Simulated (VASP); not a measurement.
# Be5Au (F-43m) in VASP: a series of runs, part 2 of 2

VASP 6.6.1.

## (3) Relaxation of cell and atoms, LDA

This run uses another cell than the first one, of 9.44 Å³/atom.

INCAR reads:

```
SYSTEM = Be5Au
PREC = Accurate
ENCUT = 600
EDIFF = 1E-7
ISMEAR = -1
SIGMA = 0.05
LREAL = .FALSE.
LASPH = .TRUE.
NELM = 120
ALGO = Normal
ISIF = 3
LWAVE = .FALSE.
LCHARG = .FALSE.
GGA = CA
IBRION = 2
NSW = 80
EDIFFG = -0.02
GGA_COMPAT = .FALSE.
NELMIN = 4
```

KPOINTS reads:

```
regular mesh
0
G
  5 5 5
  0 0 0
```

POSCAR reads:

```
Be5Au
1.0
    0.0000000000      3.0485000000      3.0485000000
    3.0485000000      0.0000000000      3.0485000000
    3.0485000000      3.0485000000      0.0000000000
Be Au
5 1
Direct
    0.6250000000      0.6250000000      0.6250000000
    0.1250000000      0.6250000000      0.6250000000
    0.6250000000      0.6250000000      0.1250000000
    0.6250000000      0.1250000000      0.6250000000
    0.2500000000      0.2500000000      0.2500000000
    0.0000000000      0.0000000000      0.0000000000
```

Potentials or basis: VASP PAW LDA potentials, release 64 (Be, Au).

Launch:

```sh
> cat potpaw_LDA.64/Be/POTCAR potpaw_LDA.64/Au/POTCAR > POTCAR
> mpirun -np 1 vasp_std > vasp.out
```

OUTCAR:

```text
SYSTEM = Be5Au
   PREC = Accurate
   ENCUT = 600
   EDIFF = 1E-7
   ISMEAR = -1
   LREAL = .FALSE.
   LASPH = .TRUE.
   NELM = 120
   ISIF = 3
   GGA = CA
   IBRION = 2
   NSW = 80
   EDIFFG = -0.02
   NELMIN = 4

 ion  position               nearest neighbor table
   1  0.625  0.625  0.625-   2 2.16   3 2.16   4 2.16   3 2.16   4 2.16   2 2.16   6 2.53   6 2.53
                             6 2.53
   2  0.125  0.625  0.625-   1 2.16   3 2.16   4 2.16   1 2.16   3 2.16   4 2.16   6 2.53   6 2.53
                             6 2.53
   3  0.625  0.625  0.125-   1 2.16   1 2.16   2 2.16   4 2.16   4 2.16   2 2.16   6 2.53   6 2.53
                             6 2.53
   4  0.625  0.125  0.625-   1 2.16   3 2.16   1 2.16   2 2.16   3 2.16   2 2.16   6 2.53   6 2.53
                             6 2.53
   5  0.250  0.250  0.250-   6 2.64   6 2.64   6 2.64   6 2.64
   6  0.000  0.000  0.000-   1 2.53   3 2.53   1 2.53   3 2.53   2 2.53   4 2.53   2 2.53   3 2.53
                             4 2.53   1 2.53   2 2.53   4 2.53   5 2.64   5 2.64   5 2.64   5 2.64

  LATTYP: Found a face centered cubic cell.
 ALAT       =     6.0970000000

  Lattice vectors:

 A1 = (   0.0000000000,   3.0485000000,   3.0485000000)
 A2 = (   3.0485000000,   0.0000000000,   3.0485000000)
 A3 = (   3.0485000000,   3.0485000000,   0.0000000000)

Analysis of symmetry for initial positions (statically):
=====================================================================
 Subroutine PRICEL returns:
 Original cell was already a primitive cell.

 Routine SETGRP: Setting up the symmetry group for a
 face centered cubic supercell.

 Subroutine GETGRP returns: Found 24 space group operations
 (whereof 24 operations were pure point group operations)
 out of a pool of 48 trial point group operations.

The static configuration has the point symmetry T_d .

Analysis of symmetry for dynamics (positions and initial velocities):
=====================================================================
 Subroutine PRICEL returns:
 Original cell was already a primitive cell.

 Routine SETGRP: Setting up the symmetry group for a
 face centered cubic supercell.

 Subroutine GETGRP returns: Found 24 space group operations
 (whereof 24 operations were pure point group operations)
 out of a pool of 48 trial point group operations.

The dynamic configuration has the point symmetry T_d .

 Subroutine INISYM returns: Found 24 space group operations
 (whereof 24 operations are pure point group operations),
 and found     1 'primitive' translations

----------------------------------------------------------------------------------------

                                     Primitive cell

  volume of cell :      56.6616

  direct lattice vectors                    reciprocal lattice vectors
     0.000000000  3.048500000  3.048500000    -0.164015089  0.164015089  0.164015089
     3.048500000  0.000000000  3.048500000     0.164015089 -0.164015089  0.164015089
     3.048500000  3.048500000  0.000000000     0.164015089  0.164015089 -0.164015089

  length of vectors
     4.311230045  4.311230045  4.311230045     0.284082468  0.284082468  0.284082468

  position of ions in fractional coordinates (direct lattice)
     0.625000000  0.625000000  0.625000000
     0.125000000  0.625000000  0.625000000
     0.625000000  0.625000000  0.125000000
     0.625000000  0.125000000  0.625000000
     0.250000000  0.250000000  0.250000000
     0.000000000  0.000000000  0.000000000

[... 29 lines left out ...]

 Subroutine IBZKPT returns following result:
 ===========================================

 Found     10 irreducible k-points:

 Following reciprocal coordinates:
            Coordinates               Weight
  0.000000  0.000000  0.000000      1.000000
  0.200000  0.000000  0.000000      8.000000
  0.400000  0.000000  0.000000      8.000000
  0.200000  0.200000  0.000000      6.000000
  0.400000  0.200000  0.000000     24.000000
 -0.400000  0.200000  0.000000     24.000000
 -0.200000  0.200000  0.000000     12.000000
  0.400000  0.400000  0.000000      6.000000
 -0.400000  0.400000  0.000000     12.000000
 -0.400000  0.400000  0.200000     24.000000
   k-points           NKPTS =     10   k-points in BZ     NKDIM =     10   number of bands    NBANDS=     14
   number of dos      NEDOS =    301   number of ions     NIONS =      6
   total plane-waves  NPLWV =  46656
   dimension x,y,z NGX =    36 NGY =   36 NGZ =   36
   dimension x,y,z NGXF=    72 NGYF=   72 NGZF=   72
   ions per type =               5   1
   NGX,Y,Z   is equivalent  to a cutoff of  13.88, 13.88, 13.88 a.u.
   NGXF,Y,Z  is equivalent  to a cutoff of  27.76, 27.76, 27.76 a.u.
 SYSTEM =  Be5Au
   PREC   = accura    normal or accurate (medium, high low for compatibility)
   ISTART =      0    job   : 0-new  1-cont  2-samecut
   ICHARG =      2    charge: 1-file 2-atom 10-const
   ISPIN  =      1    spin polarized calculation?
   LNONCOLLINEAR =      F non collinear calculations
   LSORBIT =      F    spin-orbit coupling
   LASPH  =      T    aspherical Exc in radial PAW
   ENCUT  =  600.0 eV  44.10 Ry    6.64 a.u.   8.61  8.61  8.61*2*pi/ulx,y,z
   NELM   =    120;   NELMIN=  4; NELMDL= -5     # of ELM steps
   EDIFF  = 0.1E-06   stopping-criterion for ELM
   LREAL  =      F    real-space projection
   EDIFFG = -.2E-01   stopping-criterion for IOM
   NSW    =     80    number of steps for IOM
   IBRION =      2    ionic relax: 0-MD 1-quasi-New 2-CG
   NFREE  =      1    steps in history (QN), initial steepest desc. (CG)
   ISIF   =      3    stress and relaxation
   ISYM   =      2    0-nonsym 1-usesym 2-fastsym
   POTIM  = 0.5000    time-step for ionic-motion
   TEBEG  =    0.0;   TEEND  =   0.0 temperature during run
   PSTRESS=    0.0 pullay stress
   NELECT =      21.0000    total number of electrons
   NUPDOWN=      -1.0000    fix difference up-down
   EMIN   =  10.00;   EMAX   =-10.00  energy-range for DOS
   EFERMI =   0.00;   METHOD = LEGACY
   ISMEAR =    -1;   SIGMA  =   0.05  broadening in eV -4-tet -1-fermi 0-gaus
   EFERMI_NEDOS =   21; number of points for ismear=-14 and -15
   IALGO  =     38    algorithm
   IMIX   =      4    mixing-type and parameters
     AMIX     =   0.40;   BMIX     =  1.00
     AMIX_MAG =   1.60;   BMIX_MAG =  1.00
  volume/ion in A,a.u.               =       9.44        63.73
  Fermi-wavevector in a.u.,A,eV,Ry     =   1.175940  2.222204 18.814602  1.382834
  Thomas-Fermi vector in A             =   2.312312
   LORBIT       =      0    0 simple, 1 ext, 2 COOP (PROOUT), +10 PAW based schemes
   GGA     = CA    functional components
   LHFCALC =     F    Hartree Fock is set to
   AEXX    =    0.0000 exact exchange contribution
   IVDW    =     0    specifies the selected vdW correction
   LEPSILON=     F    determine dielectric tensor
   LRPA    =     F    only Hartree local field effects (RPA)
 conjugate gradient relaxation of ions
 non-spin polarized calculation
  energy-cutoff  :      600.00
  volume of cell :       56.66
 maximum number of plane-waves:      1917
   NGX = 17   NGY = 17   NGZ = 17

--------------------------------------- Ionic step        1  -------------------------------------------

 number of electron      20.9999999 magnetization

 Free energy of the ion-electron system (eV)
  ---------------------------------------------------
  ext. energy  EPLUGINS =         0.00000000
  ---------------------------------------------------
  free energy    TOTEN  =       -26.15526072 eV

  energy without entropy =      -26.13657072  energy(sigma->0) =      -26.14591572

------------------------ aborting loop because EDIFF is reached ----------------------------------------

  FORCE on cell =-STRESS in cart. coord.  units (eV):
  Direction    XX          YY          ZZ          XY          YZ          ZX
  --------------------------------------------------------------------------------------
  -------------------------------------------------------------------------------------
  Total       -2.0297567     -2.0297567     -2.0297567      0.0000000      0.0000000      0.0000000
  in kB      -57.3939313    -57.3939313    -57.3939313      0.0000000      0.0000000      0.0000000
  external PRESSURE =     -57.3939313 kB  Pullay stress =       0.0000000 kB
[... 147 lines left out ...]
--------------------------------------- Ionic step        5  -------------------------------------------

 number of electron      21.0000001 magnetization

 Free energy of the ion-electron system (eV)
  ---------------------------------------------------
  ext. energy  EPLUGINS =         0.00000000
  ---------------------------------------------------
  free energy    TOTEN  =       -26.19642900 eV

  energy without entropy =      -26.17822980  energy(sigma->0) =      -26.18732940

 E-fermi :   8.5080     XC(G=0): -11.4805

 val. band max:        8.4622950220   @ k =   0.4000   0.2000   0.0000
 cond. band min:       9.0160849555   @ k =  -0.2000   0.2000   0.0000
 fundamental gap:      0.5537899335
 Fermi energy:         8.5079707726

 k-point     1 :       0.0000    0.0000    0.0000
  band No.  band energies     occupation
      1      -3.1235      2.00000
      2       1.1675      2.00000
      3       1.1675      2.00000
      4       1.1675      2.00000
      5       1.6463      2.00000
      6       1.6463      2.00000
      7       4.3877      2.00000
      8       7.4059      2.00000
      9       7.4059      2.00000
     10       7.4059      2.00000
     11      10.5551      0.00000
     12      10.7007      0.00000
     13      10.7007      0.00000
     14      10.7007      0.00000
[... 184 lines left out ...]
  FREE ENERGIE OF THE ION-ELECTRON SYSTEM (eV)
  ---------------------------------------------------
  free  energy   TOTEN  =       -26.1964289976 eV

  energy  without entropy=      -26.1782297953  energy(sigma->0) =      -26.18732940

 reached required accuracy - stopping structural energy minimisation
```

It took 46 s on 1 thread of Intel Xeon 8481C, shared host; peak memory 0.18 GiB.

What came out:

* Free energy: -26.1964 eV
* Relaxed volume: 9.07 Å³/atom
* Relaxed cell: a = 4.254 Å, b = 4.254 Å, c = 4.254 Å, α = 60.00°, β = 60.00°, γ = 60.00°
* Space group after relaxing (to 0.1 Å): F-43m (No. 216)
* Energy gained by relaxing: 6.9 meV/atom
* Ionic steps: 5
* Pressure after relaxing: 0.0 GPa
* Band gap on the k mesh: zero (an odd number of electrons rules out a gap without spin polarisation)

The path:
| step | energy change (eV) | largest force (eV/Å) | pressure (GPa) | volume (Å³) |
| --- | --- | --- | --- | --- |
| 1 | 0.0000 | 0.0181 | -5.74 | 56.66 |
| 2 | -0.0388 | 0.0238 | 1.47 | 53.93 |
| 3 | -0.0411 | 0.0227 | 0.00 | 54.43 |
| 4 | -0.0411 | 0.0228 | 0.13 | 54.39 |
| 5 | -0.0412 | 0.0021 | -0.03 | 54.45 |

Final structure:
```
Be Au
1.0
     0.00000    3.00829    3.00829
     3.00829    0.00000    3.00829
     3.00829    3.00829    0.00000
Be Au
5 1
Direct
  0.62483 0.62483 0.62483
  0.12551 0.62483 0.62483
  0.62483 0.62483 0.12551
  0.62483 0.12551 0.62483
  0.25000 0.25000 0.25000
  0.00000 0.00000 0.00000
```

Levels at points of the mesh, in eV from the Fermi level:
| k point | band 6 | band 7 | band 8 | band 9 | band 10 | band 11 | band 12 | band 13 | band 14 |
| --- | --- | --- | --- | --- | --- | --- | --- | --- | --- |
| (0.00, 0.00, 0.00) | -6.86 | -4.12 | -1.10 | -1.10 | -1.10 | 2.05 | 2.19 | 2.19 | 2.19 |

Caveat: spin-orbit coupling is left out, which moves the levels of the heavy elements. LDA usually gives volumes a few per cent too small.

The gap in the log of VASP goes by the Fermi energy; the results here count the filled bands.